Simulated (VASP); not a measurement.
# InGaP2 (P-4m2) in VASP: notebook, part 2 of 2

VASP 6.6.1. The steps go on from the part before.

## 5. Single point, r2SCAN

This run uses another cell than the first one, of 22.90 Å³/atom, 0.917 times its volume.

Input file POSCAR:

```
InGaP2
1.0
    4.0043302166      0.0000000000      0.0000000000
    0.0000000000      4.0043302166      0.0000000000
    0.0000000000      0.0000000000      5.7125965215
Ga P In
1 2 1
Direct
    0.0000000000      0.0000000000      0.0000000000
    0.0000000000      0.5000000000      0.2286480191
    0.5000000000      0.0000000000      0.7713519809
    0.5000000000      0.5000000000      0.5000000000
```

Input file INCAR.step1:

```
SYSTEM = InGaP2
  ALGO = Normal
  EDIFF = 1E-5
  ENCUT = 550
  GGA = PE
  GGA_COMPAT = .False.
  ISMEAR = 0
  LASPH = .True.
  LCHARG = .False.
  LREAL = .False.
  LWAVE = .True.
  NBANDS = 26
  NELM = 120
  PREC = Accurate
  SIGMA = 0.01
```

Input file INCAR.step2:

```
SYSTEM = InGaP2
  ALGO = Normal
  EDIFF = 1E-6
  ENCUT = 550
  GGA_COMPAT = .False.
  ISIF = 2
  ISMEAR = 0
  ISTART = 1
  LASPH = .True.
  LCHARG = .False.
  LMIXTAU = .True.
  LREAL = .False.
  LWAVE = .False.
  METAGGA = R2SCAN
  NBANDS = 26
  NELM = 120
  PREC = Accurate
  SIGMA = 0.01
```

Input file KPOINTS:

```
k-points
0
Gamma
  6 6 4
  0 0 0
```

The run is started by

```bash
$ cat potpaw_PBE.64/Ga_d/POTCAR potpaw_PBE.64/P/POTCAR potpaw_PBE.64/In_d/POTCAR > POTCAR
$ cp INCAR.step1 INCAR
$ mpirun -np 1 vasp_std > vasp.out
$ cp INCAR.step2 INCAR
$ mpirun -np 1 vasp_std > vasp.out
```

Run time: 1.7 min. Hardware: 1 thread of Intel Xeon 6975P-C (Granite Rapids), shared host; peak memory 0.27 GiB.

The run converged. Its results:

```yaml
Free_energy: -53.6408 eV
Pressure: -0.1 GPa
Largest_force: 0.010 eV/Å
Band_gap_on_the_k_mesh: 1.35 eV, direct
```

Forces in eV/Å, atoms in the order of the input:
```
Ga   0.000  0.000  0.000
P    0.000  0.000  0.010
P    0.000  0.000 -0.010
In   0.000  0.000  0.000
```

Levels at points of the mesh, in eV from the valence-band top:
| k point | band 16 | band 17 | band 18 | band 19 | band 20 | band 21 |
| --- | --- | --- | --- | --- | --- | --- |
| (0.00, 0.00, 0.00) | -0.19 | 0.00 | 0.00 | 1.35 | 2.00 | 2.40 |
| (0.50, 0.00, 0.00) | -3.07 | -1.54 | -0.85 | 2.77 | 4.01 | 5.29 |
| (0.50, 0.50, 0.00) | -2.62 | -2.62 | -2.41 | 1.91 | 1.91 | 2.10 |
| (0.00, 0.00, 0.50) | -2.01 | -1.24 | -1.24 | 2.40 | 2.44 | 3.67 |
| (0.50, 0.00, 0.50) | -1.15 | -1.12 | -0.74 | 1.51 | 2.08 | 4.66 |
| (0.50, 0.50, 0.50) | -3.33 | -3.26 | -3.26 | 4.74 | 4.74 | 4.82 |

Caveat: the PAW data sets were made with another functional, which shifts forces and pressure a little; spin-orbit coupling is left out, which moves the levels of the heavy elements. r2SCAN opens gaps a little over a GGA but as a rule still falls short of measured ones.

## 6. Single point, r2SCAN

This run uses another cell than the first one, of 22.90 Å³/atom, 0.917 times its volume.

POSCAR is that of step 5.

Input file INCAR.step1:

```
ALGO = Normal
EDIFF = 1E-5
ENCUT = 550
GGA = PE
GGA_COMPAT = F
ISMEAR = 0
LASPH = T
LCHARG = F
LREAL = F
LWAVE = T
NBANDS = 26
NELM = 120
PREC = Accurate
SIGMA = 0.01
```

Input file INCAR.step2:

```
ALGO = Normal
EDIFF = 1E-6
ENCUT = 550
GGA_COMPAT = F
ISIF = 2
ISMEAR = 0
ISTART = 1
LASPH = T
LCHARG = T
LELF = T
LMIXTAU = T
LREAL = F
LVHAR = T
LWAVE = F
METAGGA = R2SCAN
NBANDS = 26
NELM = 120
PREC = Accurate
SIGMA = 0.01
```

Input file KPOINTS:

```
k-points
0
Gamma
  6 6 4
```

Potentials or basis: VASP PAW PBE potentials, release 64 (Ga_d, P, In_d).

The run is started by

```bash
$ cat potpaw_PBE.64/Ga_d/POTCAR potpaw_PBE.64/P/POTCAR potpaw_PBE.64/In_d/POTCAR > POTCAR
$ cp INCAR.step1 INCAR
$ mpirun -np 1 vasp_std > vasp.out
$ cp INCAR.step2 INCAR
$ mpirun -np 1 vasp_std > vasp.out
```

OUTCAR:

```text
EDIFF = 1E-6
   ENCUT = 550
   ISIF = 2
   ISMEAR = 0
   ISTART = 1
   LASPH = T
   LREAL = F
   METAGGA = R2SCAN
   NELM = 120
   PREC = Accurate

 ion  position               nearest neighbor table
   1  0.000  0.000  0.000-   2 2.39   3 2.39   2 2.39   3 2.39
   2  0.000  0.500  0.229-   1 2.39   1 2.39   4 2.53   4 2.53
   3  0.500  0.000  0.771-   1 2.39   1 2.39   4 2.53   4 2.53
   4  0.500  0.500  0.500-   2 2.53   3 2.53   3 2.53   2 2.53

  LATTYP: Found a simple tetragonal cell.
[... 888 lines left out ...]
     25      12.6767      0.00000
     26      13.0057      0.00000

 [... further k-points ...]
[... 5 lines left out ...]
  --------------------------------------------------------------------------------------
  -------------------------------------------------------------------------------------
  Total       -0.0525531     -0.0525531     -0.0656085      0.0000000      0.0000000      0.0000000
  in kB       -0.9192118     -0.9192118     -1.1475644      0.0000000      0.0000000      0.0000000
  external PRESSURE =      -0.9953293 kB  Pullay stress =       0.0000000 kB

 VOLUME and BASIS-vectors are now :
 -----------------------------------------------------------------------------
  energy-cutoff  :      550.00
  volume of cell :       91.60
      direct lattice vectors                 reciprocal lattice vectors
     4.004330217  0.000000000  0.000000000     0.249729654  0.000000000  0.000000000
     0.000000000  4.004330217  0.000000000     0.000000000  0.249729654  0.000000000
     0.000000000  0.000000000  5.712596522     0.000000000  0.000000000  0.175051747

 POSITION                                       TOTAL-FORCE (eV/Angst)
 -----------------------------------------------------------------------------------
      0.00000      0.00000      0.00000        -0.000000     -0.000000      0.000000
      0.00000      2.00217      1.30617         0.000000     -0.000000      0.009651
      2.00217      0.00000      4.40642        -0.000000     -0.000000     -0.009651
      2.00217      2.00217      2.85630        -0.000000      0.000000      0.000000
 -----------------------------------------------------------------------------------
    total drift:                                0.000000      0.000000     -0.000000

  FREE ENERGIE OF THE ION-ELECTRON SYSTEM (eV)
  ---------------------------------------------------
  free  energy   TOTEN  =       -53.6407640621 eV

  energy  without entropy=      -53.6407640621  energy(sigma->0) =      -53.64076406
```

Wall time 1.9 min (1 thread of Intel Xeon 6975P-C (Granite Rapids), shared host); peak memory 0.27 GiB.

What came out:

```
Free energy            : -53.6408 eV
Pressure               : -0.1 GPa
Largest force          : 0.010 eV/Å
Band gap on the k mesh : 1.35 eV, direct
```

Forces on the atoms (eV/Å):
```
Ga   0.000  0.000  0.000
P    0.000  0.000  0.010
P    0.000  0.000 -0.010
In   0.000  0.000  0.000
```

Caveat: the PAW data sets were made with another functional, which shifts forces and pressure a little; spin-orbit coupling is left out, which moves the levels of the heavy elements.

## 7. Single point, r2SCAN (volume changed by +3%)

Input file POSCAR:

```
InGaP2
1.0
    4.0439796290      0.0000000000      0.0000000000
    0.0000000000      4.0439796290      0.0000000000
    0.0000000000      0.0000000000      5.7691605617
Ga P In
1 2 1
Direct
    0.0000000000      0.0000000000      0.0000000000
    0.0000000000      0.5000000000      0.2286480191
    0.5000000000      0.0000000000      0.7713519809
    0.5000000000      0.5000000000      0.5000000000
```

Input file INCAR.step1:

```
PREC = Accurate
ENCUT = 550
ISMEAR = 0
SIGMA = 0.01
LREAL = F
LASPH = T
NELM = 120
NBANDS = 26
GGA = PE
ALGO = Normal
EDIFF = 1E-5
LWAVE = T
LCHARG = F
GGA_COMPAT = F
```

Input file INCAR.step2:

```
PREC = Accurate
ENCUT = 550
EDIFF = 1E-6
ISMEAR = 0
SIGMA = 0.01
LREAL = F
LASPH = T
NELM = 120
ALGO = Normal
ISIF = 2
LWAVE = F
LCHARG = T
METAGGA = R2SCAN
LMIXTAU = T
LELF = T
LVHAR = T
NBANDS = 26
ISTART = 1
GGA_COMPAT = F
```

Input file KPOINTS:

```
regular mesh
0
Gamma
  6 6 4
```

The run is started by

```bash
$ cat potpaw_PBE.64/Ga_d/POTCAR potpaw_PBE.64/P/POTCAR potpaw_PBE.64/In_d/POTCAR > POTCAR
$ cp INCAR.step1 INCAR
$ mpirun -np 1 vasp_std > vasp.out
$ cp INCAR.step2 INCAR
$ mpirun -np 1 vasp_std > vasp.out
```

It took 1.9 min on 1 thread of Intel Xeon 6975P-C (Granite Rapids), shared host; peak memory 0.27 GiB.

The run converged. Its results:

```
Free energy            : -53.6208 eV
Pressure               : -2.2 GPa
Largest force          : 0.038 eV/Å
Band gap on the k mesh : 1.17 eV, direct
```

Forces on the atoms (eV/Å):
```
Ga   0.000  0.000  0.000
P    0.000  0.000  0.038
P    0.000  0.000 -0.038
In   0.000  0.000  0.000
```

Levels at points of the mesh, in eV from the valence-band top:
```csv
k point,band 15,band 16,band 17,band 18,band 19,band 20,band 21,band 22
"(0.00, 0.00, 0.00)",-2.56,-0.18,0.00,0.00,1.17,2.05,2.38,4.29
"(0.50, 0.00, 0.00)",-3.24,-2.95,-1.49,-0.81,2.71,3.91,5.24,5.55
"(0.50, 0.50, 0.00)",-2.70,-2.51,-2.51,-2.31,1.96,1.96,2.10,2.45
"(0.00, 0.00, 0.50)",-1.93,-1.93,-1.18,-1.18,2.39,2.48,3.62,3.98
"(0.50, 0.00, 0.50)",-1.45,-1.11,-1.07,-0.71,1.44,1.99,4.67,5.04
"(0.50, 0.50, 0.50)",-3.29,-3.20,-3.12,-3.12,4.71,4.73,4.73,4.80
```

Caveat: the cell differs from its parent crystal (volume changed by +3%); the PAW data sets were made with another functional, which shifts forces and pressure a little; spin-orbit coupling is left out, which moves the levels of the heavy elements.

## 8. Summary

```tsv
level	cell	cutoff (eV)	gap on the mesh (eV)	pressure (GPa)	largest force (eV/Å)
PBE	a = 4.123, b = 4.123, c = 5.873 Å, 4 atoms	500	0.40	-3.4	0.05
r2SCAN	a = 3.923, b = 3.923, c = 5.596 Å, 4 atoms	550	1.67	5.4	0.06
r2SCAN	a = 3.964, b = 3.964, c = 5.655 Å, 4 atoms	550	1.53	2.4	0.02
r2SCAN	a = 4.004, b = 4.004, c = 5.713 Å, 4 atoms	550	1.35	-0.1	0.01
r2SCAN	a = 4.044, b = 4.044, c = 5.769 Å, 4 atoms	550	1.17	-2.2	0.04
```

Alike in all rows: task single point; potentials or basis VASP PAW PBE potentials, release 64 (Ga_d, P, In_d); no spin polarisation; k mesh 6 × 6 × 4; smearing gaussian 0.01 eV.

Caveats: spin-orbit coupling is left out, which moves the levels of the heavy elements; the PAW data sets were made with another functional, which shifts forces and pressure a little (some runs).

Absolute energies hang on the potentials; compare differences alone.
